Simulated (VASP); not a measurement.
# Si12O23 (a cell with a defect) in VASP: single point with r2SCAN+D3(BJ)

Aim: the single point of Si12O23 (a cell with a defect) with r2SCAN+D3(BJ).

Everything below comes from runs of VASP 6.6.1. Logs are shortened: lines on timing, memory, paths and dates and some standing lists are left out, and cuts for length are marked.

## 1. The cell of the first run

The cell holds a defect, 35 atoms: a = 6.951 Å, b = 6.951 Å, c = 9.208 Å, α = 70.66°, β = 70.66°, γ = 70.01°.

## 2. Single point, r2SCAN+D3(BJ)

Contents of POSCAR:

```
Si12O23
1.0
   -2.3020000000      3.9871810000      5.2070000000
    4.6040000000      0.0000000000      5.2070000000
    4.6040000000      7.9743620000      0.0000000000
Si O
12 23
Direct
    0.1799155998      0.6367027985      0.9157119954
    0.3810962754      0.7874508727      0.0633333641
    0.2270759437      0.1958710507      0.1752677031
    0.1863771330      0.6448721468      0.4008598602
    0.2675816574      0.8396998867      0.5882762157
    0.2285351778      0.2512944746      0.6704240266
    0.6552869705      0.1650760025      0.1594934168
    0.7918227895      0.3445497859      0.3413655185
    0.7210791051      0.7654611292      0.3946279455
    0.6644548056      0.1412244723      0.6787335995
    0.7823394821      0.3939526246      0.8155863606
    0.8130110799      0.8075921465      0.7999865907
    0.2482440564      0.4136380254      1.0279422999
    0.4564146948     -0.0306132736      0.0659320458
    0.7406521333      0.3360144693      0.1860240213
    0.4157898818      0.1894104254      0.2520965919
    0.0369497385      0.2986773021      0.3196839703
    0.6931121482      0.2302754070      0.9699311884
    0.2849622747      0.4235084378      0.5092415961
    0.1804018754      0.0711978942      0.6297308888
    0.7429191837      0.3404960266      0.6732913237
    0.4148858975      0.1818640545      0.7554190332
    0.0292126975      0.3485526185      0.7987513845
    0.7047422540      0.1658951571      0.4896847014
    0.7870868569      0.9317308884      0.2280536347
    0.6730204183      0.5802757215      0.3551482583
    0.2735930253      0.8249497056      0.4109052345
    0.9372154020      0.6680697910      0.4506901689
    0.5279505321      0.8507087727      0.5275293083
    0.2873966215      0.6270339528      0.2202386412
    1.0112146500      0.8090880195      0.6437792968
    0.6839673329      0.6395033796      0.8152148655
    0.2358516927      0.8285329818      0.9471634987
    0.9242414776      0.7165849100      0.9475299643
    0.3190727794      0.6304253961      0.7384580831
```

Contents of INCAR.step1:

```
  PREC = Accurate
  ENCUT = 520
  ISMEAR = -1
  SIGMA = 0.05
  LREAL = Auto
  LASPH = T
  NELM = 100
  NBANDS = 116
  NELECT = 188.0
  GGA = PE
  ALGO = Normal
  EDIFF = 1E-4
  LWAVE = T
  LCHARG = F
```

Contents of INCAR.step2:

```
  PREC = Accurate
  ENCUT = 520
  EDIFF = 1E-7
  ISMEAR = -1
  SIGMA = 0.05
  LREAL = Auto
  LASPH = T
  NELM = 100
  ALGO = Normal
  ISIF = 2
  LWAVE = F
  LCHARG = T
  METAGGA = R2SCAN
  LMIXTAU = T
  IVDW = 12
  LELF = T
  LVHAR = T
  NBANDS = 116
  VDW_S6 = 1.0
  VDW_S8 = 0.78981345
  VDW_A1 = 0.49484001
  VDW_A2 = 5.73083694
  NELECT = 188.0
  ISTART = 1
```

Contents of KPOINTS:

```
regular mesh
0
Gamma
  2 2 2
```

Potentials or basis: VASP PAW PBE potentials, release 64 (Si, O).

Run with:

```
cat potpaw_PBE.64/Si/POTCAR potpaw_PBE.64/O/POTCAR > POTCAR
cp INCAR.step1 INCAR
mpirun -np 1 vasp_std > vasp.out
cp INCAR.step2 INCAR
mpirun -np 1 vasp_std > vasp.out
```

OUTCAR:

```text
PREC = Accurate
   ENCUT = 520
   EDIFF = 1E-7
   ISMEAR = -1
   LREAL = Auto
   LASPH = T
   NELM = 100
   ISIF = 2
   METAGGA = R2SCAN
   IVDW = 12
   NELECT = 188.0
   ISTART = 1
 IVDW          = 12

 ion  position               nearest neighbor table
   1  0.180  0.637  0.916-  13 1.57  35 1.60  34 1.62  33 1.64  12 2.82   5 2.83   2 2.85
   2  0.381  0.787  0.063-  14 1.53  33 1.60  30 1.60   1 2.85   4 2.93   3 3.07
   3  0.227  0.196  0.175-  16 1.67  13 1.68  17 1.69  14 2.07   7 2.87   8 2.90   2 3.07
   4  0.186  0.645  0.401-  19 1.60  28 1.60  27 1.60  30 1.61   5 2.80   2 2.93   6 3.03   9 3.07

   5  0.268  0.840  0.588-  20 1.64  27 1.66  35 1.67  29 1.73  31 1.75   4 2.80   1 2.83   9 3.03
                             6 3.10
   6  0.229  0.251  0.670-  20 1.58  22 1.59  19 1.60  23 1.61  10 2.88  11 2.90   4 3.03   5 3.10
[... 7 lines left out ...]
  10  0.664  0.141  0.679-  22 1.60  24 1.63  21 1.63  12 2.26   6 2.88  11 2.91   8 2.93
  11  0.782  0.394  0.816-  18 1.59  23 1.60  21 1.60  32 1.61   6 2.90  12 2.91  10 2.91   7 3.02

  12  0.813  0.808  0.800-  34 1.62  31 1.63  32 1.65  10 2.26   1 2.82  11 2.91
  13  0.248  0.414  0.028-   1 1.57   3 1.68
  14  0.456  0.969  0.066-   2 1.53   3 2.07
  15  0.741  0.336  0.186-   8 1.61   7 1.61
  16  0.416  0.189  0.252-   7 1.58   3 1.67
  17  0.037  0.299  0.320-   8 1.58   3 1.69
  18  0.693  0.230  0.970-  11 1.59   7 1.60
[... 15 lines left out ...]
  34  0.924  0.717  0.948-  12 1.62   1 1.62
  35  0.319  0.630  0.738-   1 1.60   5 1.67

  LATTYP: Found a base centered monoclinic cell.
 ALAT       =    11.3863168903
 B/A-ratio  =     0.7003460395
 C/A-ratio  =     0.8086899530
 COS(beta)  =    -0.4043449765

  Lattice vectors:

 A1 = (   2.3020000000,  -3.9871810000,  -5.2070000000)
 A2 = (  -4.6040000000,   0.0000000000,  -5.2070000000)
 A3 = (   4.6040000000,   7.9743620000,   0.0000000000)

Analysis of symmetry for initial positions (statically):
=====================================================================
 Subroutine PRICEL returns:
 Original cell was already a primitive cell.

 Routine SETGRP: Setting up the symmetry group for a
 base centered monoclinic supercell.

 Subroutine GETGRP returns: Found  1 space group operations
 (whereof  1 operations were pure point group operations)
 out of a pool of  4 trial point group operations.

The static configuration has the point symmetry C_1 .

Analysis of symmetry for dynamics (positions and initial velocities):
=====================================================================
 Subroutine PRICEL returns:
 Original cell was already a primitive cell.

 Routine SETGRP: Setting up the symmetry group for a
[... 162 lines left out ...]
   ISYM   =      2    0-nonsym 1-usesym 2-fastsym
   POTIM  = 0.5000    time-step for ionic-motion
   TEBEG  =    0.0;   TEEND  =   0.0 temperature during run
   PSTRESS=    0.0 pullay stress
   NELECT =     188.0000    total number of electrons
   NUPDOWN=      -1.0000    fix difference up-down
   EMIN   =  10.00;   EMAX   =-10.00  energy-range for DOS
   EFERMI =   0.00;   METHOD = LEGACY
   ISMEAR =    -1;   SIGMA  =   0.05  broadening in eV -4-tet -1-fermi 0-gaus
   EFERMI_NEDOS =   21; number of points for ismear=-14 and -15
   IALGO  =     38    algorithm
   IMIX   =      4    mixing-type and parameters
     AMIX     =   0.40;   BMIX     =  1.00
     AMIX_MAG =   1.60;   BMIX_MAG =  1.00
  volume/ion in A,a.u.               =      10.92        73.72
  Fermi-wavevector in a.u.,A,eV,Ry     =   1.292145  2.441800 22.716805  1.669638
  Thomas-Fermi vector in A             =   2.423871
   LORBIT       =      0    0 simple, 1 ext, 2 COOP (PROOUT), +10 PAW based schemes
   METAGGA = R2SCAN    functional components
   LHFCALC =     F    Hartree Fock is set to
   AEXX    =    0.0000 exact exchange contribution
   IVDW    =    12    specifies the selected vdW correction
   LEPSILON=     F    determine dielectric tensor
   LRPA    =     F    only Hartree local field effects (RPA)
 non-spin polarized calculation
  energy-cutoff  :      520.00
  volume of cell :      382.34
 maximum number of plane-waves:     10313
 NGX is ok and might be reduce to    54

 number of electron     188.0000010 magnetization

 Free energy of the ion-electron system (eV)
  ---------------------------------------------------
  ext. energy  EPLUGINS =         0.00000000
  ---------------------------------------------------
  free energy    TOTEN  =      -323.74500821 eV

  energy without entropy =     -323.74491399  energy(sigma->0) =     -323.74496110

 E-fermi :   6.9979     XC(G=0): -10.7713

 val. band max:        6.5337625248   @ k =   0.0000   0.5000   0.0000
 cond. band min:       7.4124261730   @ k =   0.0000   0.5000   0.0000
 fundamental gap:      0.8786636482
 Fermi energy:         6.9979012147

 k-point     1 :       0.0000    0.0000    0.0000
  band No.  band energies     occupation
      1     -18.7419      2.00000
      2     -18.0966      2.00000
      3     -17.9982      2.00000
      4     -17.8049      2.00000
      5     -17.5214      2.00000
      6     -17.3637      2.00000
[... 861 lines left out ...]
    105      12.4583      0.00000
    106      12.6524      0.00000
 [bands above 106 left out]

------------------------ aborting loop because EDIFF is reached ----------------------------------------

 Edisp (eV)   -2.87431

 E8    (eV) :    -0.7455

  FORCE on cell =-STRESS in cart. coord.  units (eV):
  Direction    XX          YY          ZZ          XY          YZ          ZX
  --------------------------------------------------------------------------------------
  -------------------------------------------------------------------------------------
  Total      47.87084    50.64810    41.37390    -0.36761     5.26849    -0.75308
  in kB     200.60088   212.23887   173.37571    -1.54045    22.07742    -3.15576
  external pressure =      195.41 kB  Pullay stress =        0.00 kB

 VOLUME and BASIS-vectors are now :
 -----------------------------------------------------------------------------
  energy-cutoff  :      520.00
  volume of cell :      382.34
      direct lattice vectors                 reciprocal lattice vectors
    -2.302000000  3.987181000  5.207000000    -0.108601216  0.062700941  0.096024582
     4.604000000  0.000000000  5.207000000     0.108601216 -0.062700941  0.096024582
     4.604000000  7.974362000  0.000000000     0.054300608  0.094051411 -0.048012291

 POSITION                                       TOTAL-FORCE (eV/Angst)
 -----------------------------------------------------------------------------------
      6.73315      8.01958      4.25213         0.140175      0.283143      0.165911
      3.03973      2.02454      6.08463        -0.523601      0.117135      0.103232
      1.18599      2.30304      2.20228        -0.268377     -0.035000      0.022029
      4.38551      3.93972      4.32831        -0.038894     -0.070710     -0.238045
      5.95843      5.75802      5.76562        -0.012001      0.112882      0.130713
      3.71750      6.25742      2.49847        -0.094282     -0.124425      0.192650
[... 27 lines left out ...]
      5.53398     11.24107      8.54378         0.022666      0.019118     -0.059270
      5.56783      7.16093      4.94404        -0.056191     -0.098234     -0.035888
 -----------------------------------------------------------------------------------
    total drift:                               -0.006382     -0.017279      0.012380

  FREE ENERGIE OF THE ION-ELECTRON SYSTEM (eV)
  ---------------------------------------------------
  free  energy   TOTEN  =      -326.6193180159 eV

  energy  without entropy=     -326.6192237895  energy(sigma->0) =     -326.61927090
```

Run time: 79 min. Hardware: 1 thread of Intel Xeon 8259CL, shared host; peak memory 0.65 GiB.

Results:

```yaml
Free_energy: -326.6193 eV
Largest_force: 0.921 eV/Å
Dispersion_energy_per_atom: -0.082 eV
```

Forces on the atoms (eV/Å):
```
Si   0.140  0.283  0.166
Si  -0.524  0.117  0.103
Si  -0.268 -0.035  0.022
Si  -0.039 -0.071 -0.238
Si  -0.012  0.113  0.131
Si  -0.094 -0.124  0.193
Si   0.199 -0.081  0.102
Si  -0.180 -0.273 -0.185
Si  -0.152  0.054 -0.028
Si   0.215  0.015 -0.209
Si   0.170 -0.005 -0.059
Si  -0.478 -0.365  0.697
O   -0.159 -0.061 -0.163
O    0.462  0.035  0.300
O   -0.101  0.096  0.005
O    0.046  0.091 -0.043
O    0.245  0.177  0.262
O   -0.181 -0.045 -0.021
O    0.060  0.129  0.045
O    0.129  0.078 -0.300
O   -0.108 -0.030 -0.077
O   -0.126  0.061 -0.022
O    0.030 -0.055  0.095
O   -0.010  0.011  0.014
O   -0.146 -0.047  0.039
O    0.214  0.045 -0.070
O    0.002 -0.030  0.081
O   -0.013  0.020  0.000
O    0.047  0.023  0.076
O    0.239 -0.065 -0.076
O    0.450  0.213 -0.601
O   -0.170 -0.044  0.021
O    0.147 -0.150 -0.166
O    0.023  0.019 -0.059
O   -0.056 -0.098 -0.036
```

Caveat: the k points lie up to 0.50 Å⁻¹ apart; the cell carries a net charge on a neutralising background, which shifts energy and pressure; the cell is charged against a uniform background, so pressure and absolute levels hang on convention; the PAW data sets were made with another functional, which shifts forces and pressure a little.
